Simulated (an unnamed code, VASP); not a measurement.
One calculation of FeSi, two programs

```
Fe Si
1.0
     4.46700    0.00000    0.00000
     0.00000    4.46700    0.00000
     0.00000    0.00000    4.46700
Fe Si
4 4
Direct
  0.13400 0.13400 0.13400
  0.36600 0.86600 0.63400
  0.63400 0.36600 0.86600
  0.86600 0.63400 0.36600
  0.84450 0.84450 0.84450
  0.65550 0.15550 0.34450
  0.34450 0.65550 0.15550
  0.15550 0.34450 0.65550
```

Alike in both runs: task relaxation of cell and atoms; functional PBE; k mesh 8 × 8 × 8; occupations gaussian, width 0.01 eV; no spin polarisation.

```csv
,VASP,unnamed code
version,VASP 6.6.1,unnamed code
potentials or method,"VASP PAW PBE potentials, release 64 (Fe, Si)","scalar-relativistic, plane waves, PAW"
plane-wave cutoff (eV),600,420
valence electrons in the cell,48,80
```

```tsv
	VASP	unnamed code	unnamed code less VASP
gap on the k mesh at the Fermi level, each at its own relaxed structure (eV)	0.16	0.17	+0.009
relaxed volume (Å³/atom)	11.00	11.00	+0.001
relaxed length of the cell vector where the two differ most in proportion (Å)	4.448	4.448	+0.0001
```

VASP's potentials hold 48 valence electrons a cell and the unnamed code's 80, so a difference there can come from the potentials and not from the codes.

How long it took:

- unnamed code: 93 s of wall time on 1 thread of an Arm Neoverse V2, started by `dft run input.yaml --threads 1 --pin off --max-ram 2560MiB --backend cpu --events-out ev --progress --plain --runs-dir out`.

Each run was timed once on a shared host, so it is rough. The unnamed code's time covers its whole relaxation, of 5 steps. The unnamed code was a development build.
